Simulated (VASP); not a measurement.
# Ru in VASP: notebook, part 2 of 2

VASP 6.6.1.

### 3 Single point, LDA

Contents of INCAR:

```
PREC = Accurate
ENCUT = 520
EDIFF = 1E-6
ISMEAR = 0
SIGMA = 0.1
LREAL = False
LASPH = True
NELM = 100
ALGO = Normal
ISIF = 2
LWAVE = False
LCHARG = True
LDIPOL = True
IDIPOL = 3
DIPOL = 0.5 0.5 0.496
LELF = True
LVHAR = True
LVACPOTAV = True
NBANDS = 51
```

Contents of KPOINTS:

```
Automatic mesh
0
Gamma
  12 6 1
```

Contents of POSCAR:

```
Ru
1.0
    2.6738855892      0.0000000000      0.0000000000
   -2.6738855892      4.6313056940      0.0000000000
    0.0000000000      0.0000000000     21.2264228674
Ru
6
Direct
    0.3333333333      0.3333333333      0.4004442978
    0.3333333333      0.8333333333      0.4004442978
    0.6666660189      0.1666660189      0.4964987209
    0.6666660189      0.6666660189      0.4964987209
    0.3333320757      0.3333320757      0.5925505961
    0.3333320757      0.8333320757      0.5925505961
```

Potentials or basis: VASP PAW LDA potentials, release 64 (Ru_pv).

On the command line:

```sh
$ cat potpaw_LDA.64/Ru_pv/POTCAR > POTCAR
$ mpirun -np 1 vasp_std > vasp.out
```

OUTCAR:

```text
PREC = Accurate
   ENCUT = 520
   EDIFF = 1E-6
   ISMEAR = 0
   LREAL = False
   LASPH = True
   NELM = 100
   ISIF = 2

 ion  position               nearest neighbor table
   1  0.333  0.333  0.400-   4 2.56   3 2.56   3 2.56   2 2.67   2 2.67   2 2.67   2 2.67
   2  0.333  0.833  0.400-   3 2.56   4 2.56   4 2.56   1 2.67   1 2.67   1 2.67   1 2.67
   3  0.667  0.167  0.496-   5 2.56   5 2.56   6 2.56   2 2.56   1 2.56   1 2.56   4 2.67   4 2.67
                             4 2.67   4 2.67
   4  0.667  0.667  0.496-   6 2.56   6 2.56   5 2.56   1 2.56   2 2.56   2 2.56   3 2.67   3 2.67
                             3 2.67   3 2.67
   5  0.333  0.333  0.593-   3 2.56   3 2.56   4 2.56   6 2.67   6 2.67   6 2.67   6 2.67
   6  0.333  0.833  0.593-   4 2.56   4 2.56   3 2.56   5 2.67   5 2.67   5 2.67   5 2.67

  LATTYP: Found a simple orthorhombic cell.
 ALAT       =     2.6738855892
 B/A-ratio  =     1.7320508075
 C/A-ratio  =     7.9384185147

  Lattice vectors:

 A1 = (   2.6738855892,   0.0000000000,   0.0000000000)
 A2 = (   0.0000000000,   4.6313056940,   0.0000000000)
 A3 = (   0.0000000000,   0.0000000000,  21.2264228674)

Analysis of symmetry for initial positions (statically):
=====================================================================
 Subroutine PRICEL returns following result:

  LATTYP: Found a hexagonal cell.
 ALAT       =     2.6738855892
 C/A-ratio  =     7.9384185147

  Lattice vectors:

 A1 = (   2.6738855892,   0.0000000000,   0.0000000000)
 A2 = (  -1.3369427946,   2.3156528470,   0.0000000000)
 A3 = (   0.0000000000,   0.0000000000,  21.2264228674)

   2 primitive cells build up your supercell.

 Routine SETGRP: Setting up the symmetry group for a
 simple orthorhombic supercell.

 Subroutine GETGRP returns: Found  4 space group operations
 (whereof  2 operations were pure point group operations)
 out of a pool of  8 trial point group operations.

The static configuration has the point symmetry C_1h.
 The point group associated with its full space group is C_2v.

Analysis of symmetry for dynamics (positions and initial velocities):
=====================================================================
 Subroutine PRICEL returns following result:

[... 151 lines left out ...]
   LRPA    =     F    only Hartree local field effects (RPA)
 non-spin polarized calculation
 Gauss-broadening in eV      SIGMA  =   0.10
  energy-cutoff  :      520.00
  volume of cell :      262.86
 maximum number of plane-waves:      7154
   NGX =  9   NGY = 19   NGZ = 79

 dipolmoment           0.000000      0.000000      0.000352 electrons x Angstroem

 number of electron      83.9999996 magnetization

 dipolmoment           0.000000      0.000000     -0.000480 electrons x Angstroem

 Free energy of the ion-electron system (eV)
  ---------------------------------------------------
  ext. energy  EPLUGINS =         0.00000000
  ---------------------------------------------------
  free energy    TOTEN  =       -59.45718208 eV

  energy without entropy =      -59.43723908  energy(sigma->0) =      -59.44721058

 E-fermi :   0.3910     XC(G=0):  -5.3482

 val. band max:        0.3865546346   @ k =   0.0000   0.1667   0.0000
 cond. band min:       0.4210449623   @ k =   0.1667   0.3333   0.0000
 fundamental gap:      0.0344903277
 Fermi energy:         0.3910030852

 k-point     1 :       0.0000    0.0000    0.0000
  band No.  band energies     occupation
      1     -43.4992      2.00000
      2     -43.3866      2.00000
      3     -43.2106      2.00000
      4     -42.7848      2.00000
      5     -42.7347      2.00000
      6     -42.5626      2.00000
[... 1285 lines left out ...]
     50       0.8124      0.00000
     51       1.8730      0.00000

 [... further k-points ...]

------------------------ aborting loop because EDIFF is reached ----------------------------------------

  FORCE on cell =-STRESS in cart. coord.  units (eV):
  Direction    XX          YY          ZZ          XY          YZ          ZX
  --------------------------------------------------------------------------------------
  -------------------------------------------------------------------------------------
  Total       -5.9418169     -5.9418138      0.4973030      0.0000000      0.0000000      0.0000000
  in kB      -36.2165242    -36.2165050      3.0311582      0.0000000      0.0000000      0.0000000
  external PRESSURE =     -23.1339570 kB  Pullay stress =       0.0000000 kB

 VOLUME and BASIS-vectors are now :
 -----------------------------------------------------------------------------
  energy-cutoff  :      520.00
  volume of cell :      262.86
      direct lattice vectors                 reciprocal lattice vectors
     2.673885589  0.000000000  0.000000000     0.373987580  0.215921830  0.000000000
    -2.673885589  4.631305694  0.000000000     0.000000000  0.215921830  0.000000000
     0.000000000  0.000000000 21.226422867     0.000000000  0.000000000  0.047111094

 POSITION                                       TOTAL-FORCE (eV/Angst)
 -----------------------------------------------------------------------------------
      0.00000      1.54377      8.50000        -0.000000     -0.000001     -0.069254
     -1.33694      3.85942      8.50000        -0.000000     -0.000001     -0.069254
      1.33694      0.77188     10.53889         0.000000      0.000001      0.000000
      0.00000      3.08753     10.53889         0.000000      0.000001      0.000000
      0.00000      1.54376     12.57773        -0.000000     -0.000001      0.069254
     -1.33694      3.85942     12.57773        -0.000000     -0.000001      0.069254
 -----------------------------------------------------------------------------------
    total drift:                               -0.000000     -0.000000     -0.139682

  FREE ENERGIE OF THE ION-ELECTRON SYSTEM (eV)
  ---------------------------------------------------
  free  energy   TOTEN  =       -59.4571820820 eV

  energy  without entropy=      -59.4372390769  energy(sigma->0) =      -59.44721058

 vacuum level on the upper side and lower side of the slab         5.700         5.707
```

OSZICAR:

```text
N       E                     dE             d eps       ncg     rms          rms(c)
DAV:   1     0.824208263078E+03    0.82421E+03   -0.52406E+04  3374   0.152E+03
DAV:   2    -0.371079368501E+02   -0.86132E+03   -0.83606E+03  2823   0.445E+02
DAV:   3    -0.629910822671E+02   -0.25883E+02   -0.24800E+02  3201   0.746E+01
[... 16 lines left out ...]
DAV:  20    -0.594571725660E+02   -0.69074E-05   -0.64650E-07  1594   0.163E-03    0.650E-04
DAV:  21    -0.594571778835E+02   -0.53175E-05   -0.30662E-07  1551   0.119E-03    0.881E-04
DAV:  22    -0.594571806691E+02   -0.27856E-05   -0.10557E-07  1427   0.720E-04    0.313E-04
DAV:  23    -0.594571818576E+02   -0.11886E-05   -0.67227E-08  1419   0.548E-04    0.883E-05
DAV:  24    -0.594571820820E+02   -0.22432E-06   -0.22732E-08  1361   0.264E-04
   1 F= -.59457182E+02 E0= -.59447211E+02  d E =-.199430E-01
```

stdout:

```text
POSCAR found type information on POSCAR Ru
 POSCAR found :  1 types and       6 ions
 scaLAPACK will be used
 LDA part: xc-table for (Slater(with rela. corr.)+CA(PZ))
 , standard interpolation
 POSCAR, INCAR and KPOINTS ok, starting setup
 FFT: planning ... GRIDC
 FFT: planning ... GRID_SOFT
 FFT: planning ... GRID
 WAVECAR not read
 entering main loop
 -----------------------------------------------------------------------------
|                                                                             |
|           W    W    AA    RRRRR   N    N  II  N    N   GGGG   !!!           |
|           W    W   A  A   R    R  NN   N  II  NN   N  G    G  !!!           |
|           W    W  A    A  R    R  N N  N  II  N N  N  G       !!!           |
|           W WW W  AAAAAA  RRRRR   N  N N  II  N  N N  G  GGG   !            |
|           WW  WW  A    A  R   R   N   NN  II  N   NN  G    G                |
|           W    W  A    A  R    R  N    N  II  N    N   GGGG   !!!           |
|                                                                             |
|     Did not find any points to average over, which means that no vacuum     |
|     field-free region was found. Please increase the size of  your cell     |
|     in the dimension of the dipole correction to obtain accurate            |
|     workfunction values.                                                    |
|                                                                             |
 -----------------------------------------------------------------------------
```

It took 8.3 min on 1 thread of Intel Xeon Platinum 8124M at 3.00GHz (Skylake/Cascade Lake), shared host; peak memory 0.42 GiB.

What came out:

```yaml
Free_energy: -59.4572 eV
Largest_force: 0.069 eV/Å
Band_gap_on_the_k_mesh: zero (bands 42 and 43 overlap by 2.11 eV)
```

Forces on the atoms (eV/Å):
```
Ru   0.000  0.000 -0.069
Ru   0.000  0.000 -0.069
Ru   0.000  0.000  0.000
Ru   0.000  0.000  0.000
Ru   0.000  0.000  0.069
Ru   0.000  0.000  0.069
```

Levels at points of the mesh, in eV from the Fermi level:
| k point | band 38 | band 39 | band 40 | band 41 | band 42 | band 43 | band 44 | band 45 | band 46 | band 47 |
| --- | --- | --- | --- | --- | --- | --- | --- | --- | --- | --- |
| (0.00, 0.00, 0.00) | -0.87 | -0.87 | -0.80 | -0.51 | -0.17 | 0.45 | 0.60 | 0.60 | 1.13 | 1.16 |
| (0.50, 0.00, 0.00) | -0.17 | 0.45 | 0.45 | 1.24 | 1.24 | 1.25 | 1.25 | 1.98 | 1.98 | 1.99 |
| (0.00, 0.50, 0.00) | -1.89 | -1.76 | -1.76 | -0.81 | -0.81 | -0.48 | -0.48 | -0.35 | -0.35 | 0.35 |
| (0.50, 0.50, 0.00) | -2.16 | -1.48 | -1.48 | -0.08 | -0.08 | 0.34 | 0.34 | 1.06 | 1.06 | 1.63 |

The gap in the log of VASP goes by the Fermi energy; the results here count the filled bands.